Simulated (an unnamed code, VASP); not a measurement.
## Ca3As: VASP beside the unnamed code

```xyz
4
Lattice="4.8539 0.0000 0.0000 0.0000 4.8539 0.0000 0.0000 0.0000 4.8539" Properties=species:S:1:pos:R:3 pbc="T T T"
Ca    0.0000    2.4270    2.4270
Ca    2.4270    0.0000    2.4270
Ca    2.4270    2.4270    0.0000
As    0.0000    0.0000    0.0000
```

Alike in both runs: functional PBE; k mesh 10 × 10 × 10; occupations gaussian, width 0.1 eV; no spin polarisation.

The unnamed code relaxed the structure, and its values are those at the end. VASP's run is a single point on that final structure, the one shown.

|  | VASP | unnamed code |
| --- | --- | --- |
| version | VASP 6.6.1 | unnamed code |
| potentials or method | VASP PAW PBE potentials, release 64 (Ca_sv, As) | scalar-relativistic, plane waves, PAW |
| plane-wave cutoff (eV) | 520 | 420 |
| valence electrons in the cell | 35 | 45 |

VASP gave:

```
gap on the k mesh at the Fermi level (eV) : none
pressure (GPa)                            : 0.1
```

Task: What did the unnamed code give for the same quantities?

Result: gap on the k mesh at the Fermi level (eV): none; pressure (GPa): 0.0.

A gap of «none» marks a metal or a gap that the smearing closes. With one functional, cell and mesh, what is left measures potentials, basis and numerics. VASP's potentials hold 35 valence electrons a cell and the unnamed code's 45, so a difference there can come from the potentials and not from the codes.

Time and hardware:

- unnamed code: 11 s of wall time on 1 thread of an Intel Xeon 6975P-C (Granite Rapids), started by `dft run input.yaml --threads 1 --pin off --max-ram 2560MiB --backend cpu --events-out ev --progress --plain --runs-dir out`.

Each time is that of a single run on a host shared with other jobs, which can slow it. The unnamed code's time covers its whole relaxation, of 2 steps. The unnamed code was a development build. These times show the scale of the cost.
